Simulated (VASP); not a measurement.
SiO2, 9 atoms in the cell. The structure is hexagonal, space group P6_422 (No. 181). Conventional cell: a = 5.110 Å, b = 5.110 Å, c = 5.596 Å, α = 90.00°, β = 90.00°, γ = 120.00°. Within 2.2 Å of Si (site symmetry 222) lie 4 O at 1.62 Å. Within 2.2 Å of O (site symmetry 2) lie 2 Si at 1.62 Å. 

| Property | Result |
| --- | --- |
| Program | VASP 6.6.1 |
| Task | relaxation of shape and atoms at fixed volume |
| Functional | r2SCAN |
| Potentials or basis | VASP PAW PBE potentials, release 64 (Si, O) |
| Cutoff | 600 eV |
| k mesh | 6 × 6 × 4 |
| Occupations | gaussian, width 0.02 eV |
| Spin | no spin polarisation |
| Dipole correction | no |
| Further INCAR settings | ALGO = Normal; EDIFF = 1e-07; IBRION = 2; EDIFFG = -0.01; NSW = 50; ISIF = 4 |

Potentials or basis: VASP PAW PBE potentials, release 64 (Si, O).

Launch:

```bash
$ cat potpaw_PBE.64/Si/POTCAR potpaw_PBE.64/O/POTCAR > POTCAR
$ cp INCAR.step1 INCAR
$ mpirun -np 1 vasp_std > vasp.out
$ cp INCAR.step2 INCAR
$ mpirun -np 1 vasp_std > vasp.out
```

Hardware: 1 thread of Intel(R) Xeon(R) 6975P-C (Granite Rapids) (shared host).

Task: Estimate the wall time of this run.

Result: Wall time 12 min on 1 thread of Intel(R) Xeon(R) 6975P-C (Granite Rapids) (shared host), peak memory 0.34 GiB. Counts: k points 21, ion steps 5.
